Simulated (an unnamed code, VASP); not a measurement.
SiF2: VASP beside the unnamed code

```
CELL_PARAMETERS angstrom
15.00000 0.00000 0.00000
0.00000 15.50000 0.00000
0.00000 0.00000 16.00000
ATOMIC_POSITIONS crystal
Si 0.49943 0.49938 0.45734
F 0.58306 0.50137 0.52034
F 0.41751 0.49925 0.52231
```

Alike in both runs: functional PBEsol; k mesh 1 × 1 × 1; occupations gaussian, width 0.005 eV; no spin polarisation.

The unnamed code relaxed the structure, and its values are those at the end. VASP's run is a single point on that final structure, the one shown.

```csv
,VASP,unnamed code
version,VASP 6.6.1,unnamed code
potentials or method,"VASP PAW PBE potentials, release 64 (Si, F)","scalar-relativistic, plane waves, PAW"
plane-wave cutoff (eV),520,420
valence electrons in the cell,18,18
```

The unnamed code gave:

```
gap on the k mesh at the Fermi level (eV) : 4.10
rms of the force components (eV/Å)        : 0.001
```

**Question.** Which values does VASP return?

**Answer.** gap on the k mesh at the Fermi level (eV): 4.12; rms of the force components (eV/Å): 0.172.

VASP's potentials were made for PBE, not for PBEsol. One of these differences is far larger than is usual between the two programs; its cause wasn't traced.
